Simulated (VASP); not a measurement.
# BaTiO3 (P4mm) in VASP: a series of runs, part 2 of 2

VASP 6.6.1. The steps go on from the part before.

## (3) Single point, PBE

This run uses another cell than the first one, of 13.35 Å³/atom.

File INCAR:

```
PREC     = Accurate       # precision mode
ENCUT    = 600            # plane-wave cutoff, eV
EDIFF    = 1E-6           # SCF threshold, eV
ISMEAR   = 0              # smearing method
SIGMA    = 0.05           # smearing width, eV
LREAL    = F              # projectors in reciprocal space
LASPH    = T              # aspherical terms in the spheres
NELM     = 120            # most SCF steps
ALGO     = Normal         # electronic algorithm
ISIF     = 2              # what is computed and relaxed
LWAVE    = F              # write WAVECAR
LCHARG   = T              # write CHGCAR
GGA      = PE             # functional
LELF     = T              # ELF
LVHAR    = T            
NBANDS   = 28             # bands
GGA_COMPAT= F
```

File KPOINTS:

```
Automatic mesh
0
Gamma
  8 8 8
```

File POSCAR:

```
BaTiO3
1.0
    3.9852809727      0.0000000000      0.0000000000
    0.0000000000      3.9852809727      0.0000000000
    0.0000000000      0.0000000000      4.2020456342
Ba Ti O
1 1 3
Direct
    0.0000000000      0.0000000000     -0.0107167314
    0.5000000000      0.5000000000      0.4720592577
    0.5000000000      0.5000000000      0.0408775861
    0.5000000000      0.0000000000      0.5203899438
    0.0000000000      0.5000000000      0.5203899438
```

Potentials or basis: VASP PAW PBE potentials, release 64 (Ba_sv, Ti_sv, O).

Launch:

```
$ cat potpaw_PBE.64/Ba_sv/POTCAR potpaw_PBE.64/Ti_sv/POTCAR potpaw_PBE.64/O/POTCAR > POTCAR
$ mpirun -np 1 vasp_std > vasp.out
```

OUTCAR:

```text
PREC = Accurate
   ENCUT = 600
   EDIFF = 1E-6
   ISMEAR = 0
   LREAL = F
   LASPH = T
   NELM = 120
   ISIF = 2
   GGA = PE

 ion  position               nearest neighbor table
   1  0.000  0.000  0.989-   4 2.80   5 2.80   5 2.80   4 2.80   3 2.83   3 2.83   3 2.83   3 2.83
                             4 2.99   5 2.99   5 2.99   4 2.99   2 3.47   2 3.47   2 3.47   2 3.47
   2  0.500  0.500  0.472-   3 1.81   4 2.00   5 2.00   4 2.00   5 2.00   3 2.39   1 3.47   1 3.47
                             1 3.47   1 3.47   1 3.56   1 3.56   1 3.56   1 3.56
   3  0.500  0.500  0.041-   2 1.81   2 2.39   1 2.83   1 2.83   1 2.83   1 2.83
   4  0.500  0.000  0.520-   2 2.00   2 2.00   1 2.80   1 2.80   1 2.99   1 2.99
   5  0.000  0.500  0.520-   2 2.00   2 2.00   1 2.80   1 2.80   1 2.99   1 2.99

  LATTYP: Found a simple tetragonal cell.
 ALAT       =     3.9852809727
 C/A-ratio  =     1.0543913122

  Lattice vectors:

 A1 = (   3.9852809727,   0.0000000000,   0.0000000000)
 A2 = (   0.0000000000,   3.9852809727,   0.0000000000)
 A3 = (   0.0000000000,   0.0000000000,   4.2020456342)

Analysis of symmetry for initial positions (statically):
=====================================================================
 Subroutine PRICEL returns:
 Original cell was already a primitive cell.

 Routine SETGRP: Setting up the symmetry group for a
 simple tetragonal supercell.

 Subroutine GETGRP returns: Found  8 space group operations
 (whereof  8 operations were pure point group operations)
 out of a pool of 16 trial point group operations.

The static configuration has the point symmetry C_4v.

Analysis of symmetry for dynamics (positions and initial velocities):
=====================================================================
 Subroutine PRICEL returns:
 Original cell was already a primitive cell.

 Routine SETGRP: Setting up the symmetry group for a
 simple tetragonal supercell.

 Subroutine GETGRP returns: Found  8 space group operations
 (whereof  8 operations were pure point group operations)
 out of a pool of 16 trial point group operations.

The dynamic configuration has the point symmetry C_4v.
[... 128 lines left out ...]
  Thomas-Fermi vector in A             =   2.505176
   LORBIT       =      0    0 simple, 1 ext, 2 COOP (PROOUT), +10 PAW based schemes
   GGA     = PE    functional components
   LHFCALC =     F    Hartree Fock is set to
   AEXX    =    0.0000 exact exchange contribution
   IVDW    =     0    specifies the selected vdW correction
   LEPSILON=     F    determine dielectric tensor
   LRPA    =     F    only Hartree local field effects (RPA)
 non-spin polarized calculation
 Gauss-broadening in eV      SIGMA  =   0.05
  energy-cutoff  :      600.00
  volume of cell :       66.74
 maximum number of plane-waves:      2260
 NGX is ok and might be reduce to    32

 number of electron      39.9999988 magnetization

 Free energy of the ion-electron system (eV)
  ---------------------------------------------------
  ext. energy  EPLUGINS =         0.00000000
  ---------------------------------------------------
  free energy    TOTEN  =       -40.04730845 eV

  energy without entropy =      -40.04730845  energy(sigma->0) =      -40.04730845

 E-fermi :   4.0468     XC(G=0): -11.0225

 val. band max:        3.7451745679   @ k =   0.5000   0.5000   0.5000
 cond. band min:       5.5339998148   @ k =   0.0000   0.0000   0.0000
 fundamental gap:      1.7888252469
 Fermi energy:         4.0468353321

 k-point     1 :       0.0000    0.0000    0.0000
  band No.  band energies     occupation
      1     -52.9066      2.00000
      2     -29.2435      2.00000
      3     -29.1041      2.00000
      4     -29.1041      2.00000
      5     -21.4452      2.00000
      6     -13.2717      2.00000
[... 733 lines left out ...]
     27      11.3145      0.00000
     28      12.0796      0.00000

 [... further k-points ...]

------------------------ aborting loop because EDIFF is reached ----------------------------------------

  FORCE on cell =-STRESS in cart. coord.  units (eV):
  Direction    XX          YY          ZZ          XY          YZ          ZX
  --------------------------------------------------------------------------------------
  -------------------------------------------------------------------------------------
  Total        0.5860349      0.5860349      0.6028418      0.0000000      0.0000000      0.0000000
  in kB       14.0687460     14.0687460     14.4722237      0.0000000      0.0000000      0.0000000
  external PRESSURE =      14.2032386 kB  Pullay stress =       0.0000000 kB

 VOLUME and BASIS-vectors are now :
 -----------------------------------------------------------------------------
  energy-cutoff  :      600.00
  volume of cell :       66.74
      direct lattice vectors                 reciprocal lattice vectors
     3.985280973  0.000000000  0.000000000     0.250923337  0.000000000  0.000000000
     0.000000000  3.985280973  0.000000000     0.000000000  0.250923337  0.000000000
     0.000000000  0.000000000  4.202045634     0.000000000  0.000000000  0.237979329

 POSITION                                       TOTAL-FORCE (eV/Angst)
 -----------------------------------------------------------------------------------
      0.00000      0.00000      4.15701         0.000000      0.000000      0.048571
      1.99264      1.99264      1.98361        -0.000000     -0.000000      0.080933
      1.99264      1.99264      0.17177         0.000000      0.000000     -0.079051
      1.99264      0.00000      2.18670         0.000000      0.000000     -0.025226
      0.00000      1.99264      2.18670         0.000000      0.000000     -0.025226
 -----------------------------------------------------------------------------------
    total drift:                                0.000000     -0.000000     -0.000235

  FREE ENERGIE OF THE ION-ELECTRON SYSTEM (eV)
  ---------------------------------------------------
  free  energy   TOTEN  =       -40.0473084517 eV

  energy  without entropy=      -40.0473084517  energy(sigma->0) =      -40.04730845
```

OSZICAR:

```text
N       E                     dE             d eps       ncg     rms          rms(c)
DAV:   1     0.466336819660E+03    0.46634E+03   -0.22577E+04  4200   0.170E+03
DAV:   2     0.128606350171E+01   -0.46505E+03   -0.44319E+03  4700   0.452E+02
DAV:   3    -0.481932186145E+02   -0.49479E+02   -0.48971E+02  5804   0.142E+02
DAV:   4    -0.506416253108E+02   -0.24484E+01   -0.24428E+01  6380   0.273E+01
DAV:   5    -0.507162267647E+02   -0.74601E-01   -0.74584E-01  5628   0.369E+00    0.233E+01
DAV:   6    -0.403156228703E+02    0.10401E+02   -0.57207E+01  6288   0.675E+01    0.103E+01
DAV:   7    -0.402443624521E+02    0.71260E-01   -0.11662E+01  5724   0.255E+01    0.709E+00
DAV:   8    -0.400479915773E+02    0.19637E+00   -0.60596E-01  5132   0.721E+00    0.375E+00
DAV:   9    -0.400784992452E+02   -0.30508E-01   -0.42228E-01  6212   0.584E+00    0.170E+00
DAV:  10    -0.400513838745E+02    0.27115E-01   -0.15006E-01  5280   0.386E+00    0.573E-01
DAV:  11    -0.400478687927E+02    0.35151E-02   -0.13934E-02  5940   0.969E-01    0.234E-01
DAV:  12    -0.400472829436E+02    0.58585E-03   -0.30382E-03  4904   0.383E-01    0.395E-02
DAV:  13    -0.400473279751E+02   -0.45031E-04   -0.20692E-04  5112   0.116E-01    0.404E-02
DAV:  14    -0.400473069595E+02    0.21016E-04   -0.70920E-05  5040   0.867E-02    0.120E-02
DAV:  15    -0.400473083508E+02   -0.13913E-05   -0.16183E-05  6096   0.321E-02    0.449E-03
DAV:  16    -0.400473084517E+02   -0.10089E-06   -0.15966E-06  3572   0.109E-02
   1 F= -.40047308E+02 E0= -.40047308E+02  d E =-.104153E-19
```

It took 4.5 min on 1 thread of Oxide Virtual Turin-like, shared host; peak memory 0.27 GiB.

Results:

| Property | Result |
| --- | --- |
| Free energy | -40.0473 eV |
| Pressure | 1.4 GPa |
| Largest force | 0.081 eV/Å |
| Band gap on the k mesh | 1.79 eV (least direct gap 2.36 eV) |

Forces in eV/Å, atoms in the order of the input:
```
Ba   0.000  0.000  0.049
Ti   0.000  0.000  0.081
O    0.000  0.000 -0.079
O    0.000  0.000 -0.025
O    0.000  0.000 -0.025
```

Caveat: spin-orbit coupling is left out, which moves the levels of the heavy elements. A k mesh can miss the band edges.
